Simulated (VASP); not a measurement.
Runs of VASP 6.6.1 on LiCl. The structure is that of space group Fm-3m (No. 225), or close to it. The cells are those of the table. 

| level | cell | k mesh | cutoff (eV) | smearing | grid for exact exchange (PRECFOCK) | share of exact exchange | screening parameter | gap on the mesh (eV) | pressure (GPa) |
| --- | --- | --- | --- | --- | --- | --- | --- | --- | --- |
| PBE | a = 3.627 Å, angles 60.0°, 2 atoms | 9 × 9 × 9 | 750 | gaussian 0.019 eV | - | - | - | 6.33 | 0.3 |
| PBE-based screened hybrid with 25 % exact exchange | a = 3.528 Å, angles 60.0°, 2 atoms | 6 × 6 × 6 | 650 | gaussian 0.01 eV | Normal | 0.25 | 0.3 1/Å | 7.97 | (a) |
| r2SCANh | a = 3.627 Å, angles 60.0°, 2 atoms | 5 × 5 × 5 | 720 | fermi-dirac 0.05 eV | Normal | 0.1 | - | (b) | -0.9 |
| PBE | a = 3.627 Å, angles 60.0°, 2 atoms | 9 × 9 × 9 | 750 | gaussian 0.028 eV | - | - | - | 6.33 | 0.3 |
| PBE-based screened hybrid with 25 % exact exchange | a = 3.627 Å, angles 60.0°, 2 atoms | 5 × 5 × 5 | 650 | fermi-dirac 0.05 eV | Normal | 0.25 | 0.3 1/Å | (c) | -0.3 |
| r2SCAN50 | a = 3.627 Å, angles 60.0°, 2 atoms | 5 × 5 × 5 | 720 | fermi-dirac 0.05 eV | Normal | 0.5 | - | 10.78 | -1.5 |

Alike in all rows: task single point; potentials or basis VASP PAW PBE potentials, release 64 (Cl, Li_sv); no spin polarisation.

Task: Fill in the values left out.

Result: (a) 2.9; (b) 7.99; (c) 7.48.

Caveats: some runs use coarse meshes; the PAW data sets were made with another functional, which shifts forces and pressure a little (at least some runs); an odd mesh through Γ misses points on the zone boundary, where band edges can lie (at least some runs).

Time and hardware: 6 timed runs behind this (inputs of 2 atoms) took 14 s to 15 min of wall time each (median 8.4 min), on one MPI rank of AMD EPYC 7R13 (Zen 3). Among them: PBE single point (2 runs), 14 to 16 s each; r2SCAN50 single point, 11 min; r2SCANh single point, 12 min. Launch command: `mpirun -np 1 vasp_std > vasp.out`. The times give a sense of scale, and aren't a controlled comparison. The hosts were shared with other jobs, which can slow a run.
